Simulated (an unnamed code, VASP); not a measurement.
# SiGe2 in VASP and in the unnamed code

File POSCAR:

```
SiGe2
1.0
    0.0000000000      2.9105419685      2.9105419685
    2.9105419685      0.0000000000      2.9105419685
    2.9105419685      2.9105419685      0.0000000000
Si Ge
1 2
Direct
    0.0000000000      0.0000000000      0.0000000000
    0.2500000000      0.2500000000      0.2500000000
    0.7500000000      0.7500000000      0.7500000000
```

Contents of INCAR.step1:

```
SYSTEM = SiGe2
PREC = Accurate
ENCUT = 520
ISMEAR = 0
SIGMA = 0.1
LREAL = .FALSE.
LASPH = .TRUE.
NELM = 60
NBANDS = 23
GGA = PE
ALGO = Normal
EDIFF = 1E-4
LWAVE = .TRUE.
LCHARG = .FALSE.
```

File INCAR.step2:

```
SYSTEM = SiGe2
PREC = Accurate
ENCUT = 520
EDIFF = 1E-7
ISMEAR = 0
SIGMA = 0.1
LREAL = .FALSE.
LASPH = .TRUE.
NELM = 60
ALGO = Normal
ISIF = 2
LWAVE = .FALSE.
LCHARG = .FALSE.
METAGGA = R2SCAN
LMIXTAU = .TRUE.
NBANDS = 23
ISTART = 1
```

KPOINTS

```
regular mesh
0
G
  6 6 6
  0 0 0
```

Input for the unnamed code:

```yaml
crystal:
  lattice:
    - [0.0, 2.9105419685, 2.9105419685]
    - [2.9105419685, 0.0, 2.9105419685]
    - [2.9105419685, 2.9105419685, 0.0]
  atoms:
    - { symbol: Si, position: [0.0, 0.0, 0.0] }
    - { symbol: Ge, position: [0.25, 0.25, 0.25] }
    - { symbol: Ge, position: [0.75, 0.75, 0.75] }
basis:
  ecutwfc: 500
kpoints:
  mp_grid: { grid: [6, 6, 6] }
hamiltonian:
  xc: r2scan
scf:
  occupations: { method: gaussian, width: 0.1 }
  lower_state_search: "off"
output:
  forces: true
  stress: true
  eigenvalues: true
```

Alike in both runs: task single point; functional r2SCAN; k mesh 6 × 6 × 6; occupations gaussian, width 0.1 eV; no spin polarisation.

|  | VASP | unnamed code |
| --- | --- | --- |
| version | VASP 6.6.1 | unnamed code |
| potentials or method | VASP PAW PBE potentials, release 64 (Si, Ge_d) | scalar-relativistic, plane waves, PAW |
| plane-wave cutoff (eV) | 520 | 500 |
| valence electrons in the cell | 32 | 32 |

|  | VASP | unnamed code | unnamed code less VASP |
| --- | --- | --- | --- |
| gap on the k mesh at the Fermi level (eV) | none | none | - |
| pressure (GPa) | 14.8 | 14.9 | +0.10 |

VASP's potentials were made for PBE, not for r2SCAN. A gap of «none» marks a metal or a gap that the smearing closes.

How long it took:

|  | VASP | unnamed code |
| --- | --- | --- |
| wall time | not given | 3.1 s |
| run on | 1 core | 1 thread |
| processor | Intel Xeon Platinum 8488C (Sapphire Rapids) | AMD EPYC 7R43 (Zen 3) |
| launch command | `mpirun -np 1 vasp_std > vasp.out` | `dft run input.yaml --threads 1 --pin off --max-ram 2560MiB --backend cpu --events-out ev --progress --plain --runs-dir out` |

Each time is that of a single run on a shared host, so it is rough. A time includes anything else that the run computed. The unnamed code was a development build. These times show the scale of the cost.
